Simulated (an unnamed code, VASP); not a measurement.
**One calculation of BeMo, two programs**

File INCAR:

```
SYSTEM = BeMo
ALGO = Fast ; EDIFF = 1E-6
EDIFFG = -0.01 ; ENCUT = 600
GGA = PE ; IBRION = 2
ISIF = 3 ; ISMEAR = 0
LASPH = .TRUE. ; LCHARG = .FALSE.
LREAL = .FALSE. ; LWAVE = .FALSE.
NELM = 80 ; NSW = 100
PREC = Accurate ; SIGMA = 0.1
```

The input KPOINTS:

```
k-points
0
G
  20 20 20
  0 0 0
```

File POSCAR:

```
BeMo
1.0
    0.0000000000      2.5152012823      2.5152012823
    2.5152012823      0.0000000000      2.5152012823
    2.5152012823      2.5152012823      0.0000000000
Be Mo
1 1
Direct
    0.0000000000      0.0000000000      0.0000000000
    0.2500000000      0.2500000000      0.2500000000
```

Input for the unnamed code:

```yaml
crystal:
  lattice:
    - [0.0, 2.5152012823, 2.5152012823]
    - [2.5152012823, 0.0, 2.5152012823]
    - [2.5152012823, 2.5152012823, 0.0]
  atoms:
    - { symbol: Be, position: [0.0, 0.0, 0.0] }
    - { symbol: Mo, position: [0.25, 0.25, 0.25] }
basis:
  ecutwfc: 420
kpoints:
  mp_grid: { grid: [20, 20, 20] }
hamiltonian:
  xc: pbe
scf:
  occupations: { method: gaussian, width: 0.1 }
output:
  forces: true
  stress: true
  eigenvalues: true
relax:
  adjacent_minimum: "off"
  f_tol: 0.01
  max_steps: 80
  cell: { stress_tol: 0.05 }
```

Alike in both runs: task relaxation of cell and atoms; functional PBE; k mesh 20 × 20 × 20; occupations gaussian, width 0.1 eV; no spin polarisation.

|  | VASP | unnamed code |
| --- | --- | --- |
| version | VASP 6.6.1 | unnamed code |
| potentials or method | VASP PAW PBE potentials, release 64 (Be, Mo_sv) | scalar-relativistic, plane waves, PAW |
| plane-wave cutoff (eV) | 600 | 420 |
| valence electrons in the cell | 16 | 16 |

```csv
,VASP,unnamed code,unnamed code less VASP
"gap on the k mesh at the Fermi level, each at its own relaxed structure (eV)",none,none,-
relaxed volume (Å³/atom),15.88,15.86,-0.020
relaxed length of the cell vector where the two differ most in proportion (Å),3.555,3.553,-0.0015
```

A gap of «none» marks a metal or a gap that the smearing closes.

How long it took:

- unnamed code: 63 s of wall time on 1 thread of an Arm Neoverse N1, started by `dft run input.yaml --threads 1 --pin off --max-ram 2560MiB --backend cpu --events-out ev --progress --plain --runs-dir out`.

Each run was timed once on a host shared with other jobs, which can slow it. The unnamed code's time covers its whole relaxation, of 4 steps. The unnamed code was a development build.
